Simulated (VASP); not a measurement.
A run of VASP 6.6.1 is set up as follows.

The input INCAR:

```
SYSTEM = MgH2
  ALGO = Normal
  EDIFF = 1E-6
  ENCUT = 520
  GGA = PE
  ISIF = 2
  ISMEAR = 0
  LASPH = .TRUE.
  LCHARG = .TRUE.
  LELF = .TRUE.
  LREAL = .FALSE.
  LVHAR = .TRUE.
  LWAVE = .FALSE.
  NBANDS = 13
  NELM = 60
  PREC = Accurate
  SIGMA = 0.02
```

KPOINTS

```
k-points
0
G
  8 8 8
  0 0 0
```

The input POSCAR:

```
MgH2
1.0
   -1.8530942759      1.8530942759      4.5470411583
    1.8530942759     -1.8530942759      4.5470411583
    1.8530942759      1.8530942759     -4.5470411583
Mg H
2 4
Direct
    0.0000000000      0.0000000000      0.0000000000
    0.7500000000      0.2500000000      0.5000000000
    0.7863046249      0.7863046249      0.0000000000
    0.9636953751      0.4636953751      0.5000000000
    0.5363046249      0.0363046249      0.5000000000
    0.2136953751      0.2136953751      0.0000000000
```

Potentials or basis: VASP PAW PBE potentials, release 64 (Mg, H).

Run with:

```console
$ cat potpaw_PBE.64/Mg/POTCAR potpaw_PBE.64/H/POTCAR > POTCAR
$ mpirun -np 1 vasp_std > vasp.out
```

Task: What does it give for the largest force?

Result: 0.003 eV/Å.

Task: What does it give for the pressure?

Result: 4.5 GPa.

Stress tensor (GPa, compression positive):
```
4.52 0.00 0.00
0.00 4.52 0.00
0.00 0.00 4.38
```

Caveat: the cell stands under pressure.

Cost: the PBE single point behind this (6 atoms in its input) took 33 s (wall time) on one MPI rank of Intel Xeon 8481C. The host was shared with other jobs, which can slow a run.
